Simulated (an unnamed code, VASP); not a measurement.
**SnO2 in VASP and in the unnamed code**

```
Sn O
1.0
     3.23058    0.00000    0.00000
    -1.61529    2.79776    0.00000
     0.00000    0.00000   10.79056
Sn O
2 4
Direct
  0.00000 0.00000 0.00000
  0.00000 0.00000 0.50000
  0.33333 0.66667 0.90586
  0.33333 0.66667 0.59414
  0.66667 0.33333 0.09414
  0.66667 0.33333 0.40586
```

Alike in both runs: task relaxation of cell and atoms; functional LDA; k mesh 9 × 9 × 3; occupations fermi-dirac, width 0.05 eV; no spin polarisation.

```csv
,VASP,unnamed code
version,VASP 6.6.1,unnamed code
potentials or method,"VASP PAW LDA potentials, release 64 (Sn_d, O)",unnamed-code PAW
plane-wave cutoff (eV),600,420
valence electrons in the cell,52,52
```

```csv
,VASP,unnamed code,unnamed code less VASP
"gap on the k mesh at the Fermi level, each at its own relaxed structure (eV)",2.12,2.26,+0.133
relaxed volume (Å³/atom),14.79,15.10,+0.303
relaxed length of the cell vector where the two differ most in proportion (Å),10.165,10.409,+0.2441
```

LDA's correlation is that of Perdew and Zunger in VASP and of Perdew and Wang (1992) in the unnamed code.

Noted on the unnamed code's run: odd divisions of the mesh miss points on the zone boundary, where band edges often lie, so the gap on the mesh can be too wide; the plane-wave basis is chosen anew once the cell has moved, so the energies of steps on either side of that aren't comparable.

How long it took:

|  | VASP | unnamed code |
| --- | --- | --- |
| wall time | not given | 42 s |
| run on | 1 core | 2 threads |
| processor | Intel Xeon 6975P-C (Granite Rapids) | Intel Xeon at 2.7 GHz |
| launch command | `mpirun -np 1 vasp_std > vasp.out` | `dft run input.yaml --threads 2 --pin off --max-ram 5632MiB --backend cpu --events-out ev --progress --plain --runs-dir out` |

Each run was timed once on a shared host, so it is rough. The unnamed code's time covers its whole relaxation, of 13 steps. The unnamed code was a development build.
